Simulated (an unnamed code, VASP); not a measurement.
**Two plane-wave programs on Sc**

```
Sc
1.0
     0.00000    2.08886    2.36132
     2.08886    0.00000    2.36132
     2.08886    2.08886    0.00000
Sc
1
Cartesian
  0.0000 0.0000 0.0000
```

Change from the starting cell: strain -0.080 along x and y, +0.040 along z, atoms carried along.

Alike in both runs: task single point; functional r2SCAN; k mesh 18 × 18 × 18; occupations gaussian, width 0.15 eV; no spin polarisation.

|  | VASP | unnamed code |
| --- | --- | --- |
| version | VASP 6.6.1 | unnamed code |
| potentials or method | VASP PAW PBE potentials, release 64 (Sc_sv) | scalar-relativistic, plane waves, PAW |
| plane-wave cutoff (eV) | 520 | 500 |
| valence electrons in the cell | 11 | 11 |

```csv
,VASP,unnamed code,unnamed code less VASP
gap on the k mesh at the Fermi level (eV),none,none,-
pressure (GPa),13.7,13.3,-0.35
"traceless stress, the component that is largest in VASP (GPa)",-1.08,-1.05,+0.027
```

VASP's potentials were made for PBE, not for r2SCAN. A gap of «none» marks a metal or a gap that the smearing closes.

Cost of the runs:

- unnamed code: 11 s of wall time on 1 thread of an Arm Neoverse V1, started by `dft run input.yaml --threads 1 --pin off --max-ram 2560MiB --backend cpu --events-out ev --progress --plain --runs-dir out`.

Each time is that of a single run on a shared host, so it is rough. A time includes anything else that the run computed. The unnamed code was a development build. These times show the scale of the cost.
